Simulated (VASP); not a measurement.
Si2Mo: single point with LDA

The system is Si2Mo.

```xyz
3
Lattice="-1.5872 1.5872 3.8890 1.5872 -1.5872 3.8890 1.5872 1.5872 -3.8890" Properties=species:S:1:pos:R:3 pbc="T T T"
Mo    0.0000    0.0000    0.0000
Si    0.0000    0.0000    2.6074
Si    0.0000    0.0000    5.1707
```

```yaml
Program: VASP 6.6.1
Task: single point
Functional: LDA
Potentials_or_basis: VASP PAW LDA potentials, release 64 (Mo_sv, Si)
Cutoff: 500 eV
k_mesh: 18 × 18 × 18
Occupations: gaussian, width 0.1 eV
Spin: no spin polarisation
```

| Property | Result |
| --- | --- |
| Pressure | 0.6 GPa |
| Largest force | 0.011 eV/Å |
| Band gap on the k mesh | zero (bands 11 and 12 overlap by 0.94 eV) |

Forces on the atoms (eV/Å):
```
Mo   0.000  0.000  0.000
Si   0.000  0.000 -0.011
Si   0.000  0.000  0.011
```

Levels at points of the mesh, in eV from the Fermi level:
| k point | band 9 | band 10 | band 11 | band 12 | band 13 | band 14 |
| --- | --- | --- | --- | --- | --- | --- |
| (0.00, 0.00, 0.00) | -2.67 | -2.67 | 0.39 | 3.19 | 3.29 | 3.59 |
| (0.50, 0.00, 0.00) | -2.66 | -2.65 | -0.53 | 2.32 | 3.15 | 4.24 |
| (0.50, 0.50, 0.00) | -4.51 | -3.15 | -1.16 | 2.37 | 2.82 | 3.24 |
| (0.50, 0.50, 0.50) | -0.60 | -0.60 | -0.45 | -0.45 | 0.53 | 4.80 |

Wall time 4 min on 1 thread of Intel(R) Xeon(R) Processor (Emerald Rapids), with other jobs on the host, peak memory 0.41 GiB.
